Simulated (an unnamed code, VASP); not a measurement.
**Al2BP3 in VASP and in the unnamed code**

INCAR

```
SYSTEM = Al2BP3
  ALGO = Normal
  EDIFF = 1E-6
  EDIFFG = -0.04
  ENCUT = 600
  GGA = PE
  IBRION = 2
  ISIF = 3
  ISMEAR = 0
  LASPH = .True.
  LCHARG = .False.
  LREAL = .False.
  LWAVE = .False.
  NELM = 80
  NSW = 90
  PREC = Accurate
  SIGMA = 0.1
```

KPOINTS

```
k-points
0
Gamma
  6 6 4
  0 0 0
```

Contents of POSCAR:

```
Al2BP3
1.0
    4.3312352100      0.0000000000      0.0000000000
   -2.1656176000      3.7509597200      0.0000000000
    0.0000000000      0.0000000000      6.8274482300
Al B P
2 1 3
Direct
    0.6666666700      0.3333333300      0.2483411600
    0.3333333300      0.6666666700      0.7516588400
    0.0000000000      0.0000000000      0.0000000000
    0.0000000000      0.0000000000      0.5000000000
    0.6666666700      0.3333333300      0.6493157700
    0.3333333300      0.6666666700      0.3506842300
```

Input for the unnamed code:

```yaml
crystal:
  lattice:
    - [4.33123521, 0.0, 0.0]
    - [-2.1656176, 3.75095972, 0.0]
    - [0.0, 0.0, 6.82744823]
  atoms:
    - { symbol: Al, position: [0.66666667, 0.33333333, 0.24834116] }
    - { symbol: Al, position: [0.33333333, 0.66666667, 0.75165884] }
    - { symbol: B, position: [0.0, 0.0, 0.0] }
    - { symbol: P, position: [0.0, 0.0, 0.5] }
    - { symbol: P, position: [0.66666667, 0.33333333, 0.64931577] }
    - { symbol: P, position: [0.33333333, 0.66666667, 0.35068423] }
basis:
  ecutwfc: 420
kpoints:
  mp_grid: { grid: [6, 6, 4] }
hamiltonian:
  xc: pbe
scf:
  occupations: { method: gaussian, width: 0.1 }
  lower_state_search: "off"
output:
  forces: true
  stress: true
  eigenvalues: true
relax:
  adjacent_minimum: "off"
  f_tol: 0.04
  max_steps: 70
  cell: { stress_tol: 0.4 }
```

Change from the starting cell: species swapped into the Li3GdBi2 type (P-3m1, No. 164).

Alike in both runs: task relaxation of cell and atoms; functional PBE; k mesh 6 × 6 × 4; occupations gaussian, width 0.1 eV; no spin polarisation.

```csv
,VASP,unnamed code
version,VASP 6.6.1,unnamed code
potentials or method,"VASP PAW PBE potentials, release 64 (Al, B, P), cutoff 600 eV","scalar-relativistic, plane waves, PAW"
valence electrons in the cell,24,24
```

```csv
,VASP,unnamed code,unnamed code less VASP
"gap on the k mesh at the Fermi level, each at its own relaxed structure (eV)",none,none,-
relaxed volume (Å³/atom),14.07,14.11,+0.039
relaxed length of the cell vector where the two differ most in proportion (Å),3.382,3.387,+0.0055
```

A gap of «none» marks a metal or a gap that the smearing closes.

Noted on VASP's run: the volume moved by over 15 %.

Time and hardware:

- unnamed code: 144 s of wall time on 1 thread of an Intel Xeon at 2.5 GHz (Skylake/Cascade Lake), started by `dft run input.yaml --threads 1 --pin off --max-ram 2560MiB --backend cpu --events-out ev --progress --plain --runs-dir out`.

Each time is that of a single run on a shared host, so it is rough. The unnamed code's time covers its whole relaxation, of 18 steps. The unnamed code was a development build. These times show the scale of the cost.
